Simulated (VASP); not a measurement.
# CsN (F-43m) in VASP: a series of runs

Runs on CsN. Level: PBEsol. Tasks: relaxation of cell and atoms, single point.

Program: VASP 6.6.1. These are calculated values, not measurements. Logs are shortened: lines on timing, memory, paths and dates and some standing lists are left out, and cuts for length are marked.

### 1 The cell of the first run

The structure is cubic, space group F-43m (No. 216). The conventional cell has a = 6.313 Å, b = 6.313 Å, c = 6.313 Å, α = 90.00°, β = 90.00°, γ = 90.00°. Cs (site symmetry -43m) has 4 N at 2.73 Å within 3.6 Å. N (site symmetry -43m) has 4 Cs at 2.73 Å within 3.6 Å.

### 2 Relaxation of cell and atoms, PBEsol

File INCAR:

```
SYSTEM = CsN
ALGO = Normal
EDIFF = 1E-7
EDIFFG = -0.03
ENCUT = 600
GGA = PS
GGA_COMPAT = .FALSE.
IBRION = 2
ISIF = 3
ISMEAR = -1
LASPH = .TRUE.
LCHARG = .FALSE.
LREAL = .FALSE.
LWAVE = .FALSE.
NELM = 120
NELMIN = 4
NSW = 80
PREC = Accurate
SIGMA = 0.02
```

File KPOINTS:

```
k-points
0
G
  6 6 6
  0 0 0
```

File POSCAR:

```
CsN
1.0
    0.0000000000      3.1562724930      3.1562724930
    3.1562724930      0.0000000000      3.1562724930
    3.1562724930      3.1562724930      0.0000000000
Cs N
1 1
Direct
    0.0000000000      0.0000000000      0.0000000000
    0.2500000000      0.2500000000      0.2500000000
```

Potentials or basis: VASP PAW PBE potentials, release 64 (Cs_sv, N).

Launch:

```console
cat potpaw_PBE.64/Cs_sv/POTCAR potpaw_PBE.64/N/POTCAR > POTCAR
mpirun -np 1 vasp_std > vasp.out
```

OUTCAR:

```text
SYSTEM = CsN
   EDIFF = 1E-7
   EDIFFG = -0.03
   ENCUT = 600
   GGA = PS
   IBRION = 2
   ISIF = 3
   ISMEAR = -1
   LASPH = .TRUE.
   LREAL = .FALSE.
   NELM = 120
   NELMIN = 4
   NSW = 80
   PREC = Accurate

 ion  position               nearest neighbor table
   1  0.000  0.000  0.000-
   2  0.250  0.250  0.250-

  LATTYP: Found a face centered cubic cell.
 ALAT       =     6.3125449860

  Lattice vectors:

 A1 = (   0.0000000000,   3.1562724930,   3.1562724930)
 A2 = (   3.1562724930,   0.0000000000,   3.1562724930)
 A3 = (   3.1562724930,   3.1562724930,   0.0000000000)

Analysis of symmetry for initial positions (statically):
=====================================================================
 Subroutine PRICEL returns:
 Original cell was already a primitive cell.

 Routine SETGRP: Setting up the symmetry group for a
 face centered cubic supercell.

 Subroutine GETGRP returns: Found 24 space group operations
 (whereof 24 operations were pure point group operations)
 out of a pool of 48 trial point group operations.

The static configuration has the point symmetry T_d .

Analysis of symmetry for dynamics (positions and initial velocities):
=====================================================================
 Subroutine PRICEL returns:
 Original cell was already a primitive cell.

 Routine SETGRP: Setting up the symmetry group for a
 face centered cubic supercell.

 Subroutine GETGRP returns: Found 24 space group operations
 (whereof 24 operations were pure point group operations)
 out of a pool of 48 trial point group operations.

The dynamic configuration has the point symmetry T_d .

 Subroutine INISYM returns: Found 24 space group operations
 (whereof 24 operations are pure point group operations),
 and found     1 'primitive' translations

----------------------------------------------------------------------------------------

                                     Primitive cell

  volume of cell :      62.8859

  direct lattice vectors                    reciprocal lattice vectors
     0.000000000  3.156272493  3.156272493    -0.158414713  0.158414713  0.158414713
     3.156272493  0.000000000  3.156272493     0.158414713 -0.158414713  0.158414713
     3.156272493  3.156272493  0.000000000     0.158414713  0.158414713 -0.158414713
[... 137 lines left out ...]
  energy-cutoff  :      600.00
  volume of cell :       62.89
      direct lattice vectors                 reciprocal lattice vectors
     0.000000000  3.156272493  3.156272493    -0.158414713  0.158414713  0.158414713
     3.156272493  0.000000000  3.156272493     0.158414713 -0.158414713  0.158414713
     3.156272493  3.156272493  0.000000000     0.158414713  0.158414713 -0.158414713

 POSITION                                       TOTAL-FORCE (eV/Angst)
 -----------------------------------------------------------------------------------
      0.00000      0.00000      0.00000        -0.000000     -0.000000      0.000000
      1.57814      1.57814      1.57814         0.000000      0.000000     -0.000000
 -----------------------------------------------------------------------------------
    total drift:                                0.000000      0.000000     -0.000000

  FREE ENERGIE OF THE ION-ELECTRON SYSTEM (eV)
  ---------------------------------------------------
  free  energy   TOTEN  =        -5.6939066009 eV

  energy  without entropy=       -5.6857110352  energy(sigma->0) =       -5.68980882

--------------------------------------- Ionic step        2  -------------------------------------------

 number of electron      13.9999999 magnetization

 Free energy of the ion-electron system (eV)
  ---------------------------------------------------
  ext. energy  EPLUGINS =         0.00000000
  ---------------------------------------------------
  free energy    TOTEN  =        -5.69427150 eV

  energy without entropy =       -5.68595015  energy(sigma->0) =       -5.69011083

 E-fermi :   0.0667     XC(G=0):  -7.9844

 val. band max:        0.0420838507   @ k =   0.5000   0.3333   0.1667
 cond. band min:       0.0848212195   @ k =  -0.3333   0.1667   0.0000
 fundamental gap:      0.0427373689
 Fermi energy:         0.0666914317

 k-point     1 :       0.0000    0.0000    0.0000
  band No.  band energies     occupation
      1     -20.3462      2.00000
      2     -11.2579      2.00000
      3      -6.8028      2.00000
      4      -6.8028      2.00000
      5      -6.8028      2.00000
      6      -0.6380      2.00000
      7      -0.6380      2.00000
      8      -0.6379      2.00000
      9       3.3741      0.00000
     10       7.7405      0.00000
     11       7.7405      0.00000
[... 197 lines left out ...]
 k-point    16 :      -0.3333    0.5000    0.1667
  band No.  band energies     occupation
      1     -20.1431      2.00000
      2     -12.0592      2.00000
      3      -7.4900      2.00000
      4      -7.3311      2.00000
      5      -6.2246      2.00000
      6      -0.5573      2.00000
      7       0.2297      0.00058
      8       0.4045      0.00000
      9       5.1858      0.00000
     10       5.2433      0.00000
     11       8.2877      0.00000

------------------------ aborting loop because EDIFF is reached ----------------------------------------

  FORCE on cell =-STRESS in cart. coord.  units (eV):
  Direction    XX          YY          ZZ          XY          YZ          ZX
  --------------------------------------------------------------------------------------
  -------------------------------------------------------------------------------------
  Total        0.0450226      0.0450226      0.0450226     -0.0000000      0.0000000      0.0000000
  in kB        1.1404310      1.1404310      1.1404310     -0.0000000      0.0000000      0.0000000
  external PRESSURE =       1.1404310 kB  Pullay stress =       0.0000000 kB

 VOLUME and BASIS-vectors are now :
 -----------------------------------------------------------------------------
  energy-cutoff  :      600.00
  volume of cell :       63.25
      direct lattice vectors                 reciprocal lattice vectors
    -0.000000000  3.162381105  3.162381105    -0.158108711  0.158108711  0.158108711
     3.162381105  0.000000000  3.162381105     0.158108711 -0.158108711  0.158108711
     3.162381105  3.162381105  0.000000000     0.158108711  0.158108711 -0.158108711

 POSITION                                       TOTAL-FORCE (eV/Angst)
 -----------------------------------------------------------------------------------
      6.32476      3.16238      3.16238         0.000000      0.000000      0.000000
      1.58119      1.58119      1.58119        -0.000000     -0.000000     -0.000000
 -----------------------------------------------------------------------------------
    total drift:                                0.000000      0.000000     -0.000000

  FREE ENERGIE OF THE ION-ELECTRON SYSTEM (eV)
  ---------------------------------------------------
  free  energy   TOTEN  =        -5.6942715011 eV

  energy  without entropy=       -5.6859501508  energy(sigma->0) =       -5.69011083

 reached required accuracy - stopping structural energy minimisation
```

Run time: 21 s. Hardware: 1 thread of Intel Xeon 8481C, shared host; peak memory 0.22 GiB.

Results:

| Property | Result |
| --- | --- |
| Free energy | -5.6943 eV |
| Relaxed volume | 31.63 Å³/atom |
| Relaxed cell | a = 4.472 Å, b = 4.472 Å, c = 4.472 Å, α = 60.00°, β = 60.00°, γ = 60.00° |
| Space group after relaxing (to 0.1 Å) | F-43m (No. 216) |
| Energy gained by relaxing | 0.2 meV/atom |
| Ionic steps | 2 |
| Pressure after relaxing | 0.1 GPa |
| Band gap on the k mesh | zero (bands 7 and 8 overlap by 1.11 eV) |

The path:
| step | energy change (eV) | largest force (eV/Å) | pressure (GPa) | volume (Å³) |
| --- | --- | --- | --- | --- |
| 1 | 0.0000 | 0.0000 | 0.20 | 62.89 |
| 2 | -0.0004 | 0.0000 | 0.11 | 63.25 |

Final structure:
```
Cs N
1.0
     0.00000    3.16238    3.16238
     3.16238    0.00000    3.16238
     3.16238    3.16238    0.00000
Cs N
1 1
Cartesian
  6.3248 3.1624 3.1624
  1.5812 1.5812 1.5812
```

Caveat: the PAW data sets were made with another functional, which shifts forces and pressure a little; spin-orbit coupling is left out, which moves the levels of the heavy elements.

### 3 Single point, PBEsol

File INCAR:

```
PREC = Accurate ; ENCUT = 600
EDIFF = 1E-6 ; ISMEAR = -1
SIGMA = 0.02 ; LREAL = F
LASPH = T ; NELM = 120
ALGO = Normal ; ISIF = 2
LWAVE = F ; LCHARG = T
GGA = PS ; LELF = T
LVHAR = T ; NBANDS = 14
GGA_COMPAT = F
```

File KPOINTS:

```
regular mesh
0
Gamma
  6 6 6
```

POSCAR is that of step 2.

Potentials or basis: VASP PAW PBE potentials, release 64 (Cs_sv, N).

Launch:

```console
cat potpaw_PBE.64/Cs_sv/POTCAR potpaw_PBE.64/N/POTCAR > POTCAR
mpirun -np 1 vasp_std > vasp.out
```

Run time: 9.4 s. Hardware: 1 thread of Intel Xeon 8481C, shared host; peak memory 0.21 GiB.

The run converged. Its results:

```
Free energy            : -5.6939 eV
Pressure               : 0.2 GPa
Band gap on the k mesh : zero (bands 7 and 8 overlap by 1.12 eV)
```

Levels at points of the mesh, in eV from the Fermi level:
```csv
k point,band 4,band 5,band 6,band 7,band 8,band 9,band 10,band 11
"(0.00, 0.00, 0.00)",-6.87,-6.87,-0.72,-0.72,-0.72,3.31,7.68,7.68
"(0.50, 0.00, 0.00)",-7.07,-6.98,-0.31,-0.31,0.07,5.23,6.94,7.15
"(0.50, 0.50, 0.00)",-7.38,-6.50,-0.96,0.41,0.41,5.07,5.14,9.50
```

Caveat: the PAW data sets were made with another functional, which shifts forces and pressure a little; spin-orbit coupling is left out, which moves the levels of the heavy elements.

The gap in the log of VASP goes by the Fermi energy; the results here count the filled bands.